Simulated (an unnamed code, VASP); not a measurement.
# One calculation of SnH2, two programs

```xyz
9
Lattice="0.0000 4.1092 4.1092 4.1092 0.0000 4.1092 4.1092 4.1092 0.0000" Properties=species:S:1:pos:R:3 pbc="T T T"
Sn    0.0000    0.0000    0.0000
Sn    6.1638    6.1638    6.1638
Sn    2.0546    2.0546    2.0546
H     0.0000    2.0546    2.0546
H     2.0546    0.0000    2.0546
H     2.0546    2.0546    0.0000
H     4.1092    2.0546    2.0546
H     2.0546    4.1092    2.0546
H     2.0546    2.0546    4.1092
```

Alike in both runs: functional PBE; k mesh 4 × 4 × 4; occupations gaussian, width 0.1 eV; no spin polarisation.

The unnamed code relaxed the structure, and its values are those at the end. VASP's run is a single point on that final structure, the one shown.

```csv
,VASP,unnamed code
version,VASP 6.6.1,unnamed code
potentials or method,"VASP PAW PBE potentials, release 64 (Sn_d, H)","scalar-relativistic, plane waves, PAW"
plane-wave cutoff (eV),520,420
valence electrons in the cell,48,48
```

VASP gave:

* gap on the k mesh at the Fermi level (eV): none
* pressure (GPa): -0.2

Q: Estimate the unnamed code's values.

A: gap on the k mesh at the Fermi level (eV): none; pressure (GPa): -0.1.

A gap of «none» marks a metal or a gap that the smearing closes.

How long it took:

- unnamed code: 13 s of wall time on 1 thread of an Intel Xeon Platinum 8259CL (Skylake/Cascade Lake), started by `dft run input.yaml --threads 1 --pin off --max-ram 2048MiB --backend cpu --events-out ev --progress --plain --runs-dir out`.

Each run was timed once on a shared host, so it is rough. The unnamed code's time covers its whole relaxation, of 4 steps. The unnamed code was a development build.
